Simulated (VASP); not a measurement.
A run of VASP 6.6.1 is set up as follows.

The input INCAR:

```
ALGO = Fast
EDIFF = 1E-7
ENCUT = 520
GGA = PE
ISIF = 2
ISMEAR = 0
LASPH = True
LCHARG = False
LREAL = False
LWAVE = False
NBANDS = 8
NELM = 100
PREC = Accurate
SIGMA = 0.15
```

KPOINTS

```
k-points
0
Gamma
  28 28 28
```

File POSCAR:

```
Al
1.0
   -1.9883930088      1.6378556395      1.6378556395
    1.6378556395     -1.9883930088      1.6378556395
    1.6378556395      1.6378556395     -1.9883930088
Al
1
Direct
    0.0000000000      0.0000000000      0.0000000000
```

Potentials or basis: VASP PAW PBE potentials, release 64 (Al).

Command:

```sh
$ cat potpaw_PBE.64/Al/POTCAR > POTCAR
$ mpirun -np 1 vasp_std > vasp.out
```

Question: Estimate the pressure.

Answer: 18.5 GPa.

Question: What does it give for the band gap on the k mesh?

Answer: Zero (an odd number of electrons rules out a gap without spin polarisation).

Stress tensor (GPa, compression positive):
```
18.54 23.18 23.18
23.18 18.54 23.18
23.18 23.18 18.54
```

Caveat: the cell stands under pressure.

Run time: the PBE single point behind this took 3 min (wall time) on one MPI rank of Intel Xeon 6975P-C (Granite Rapids). The host was shared, so the time is rough.
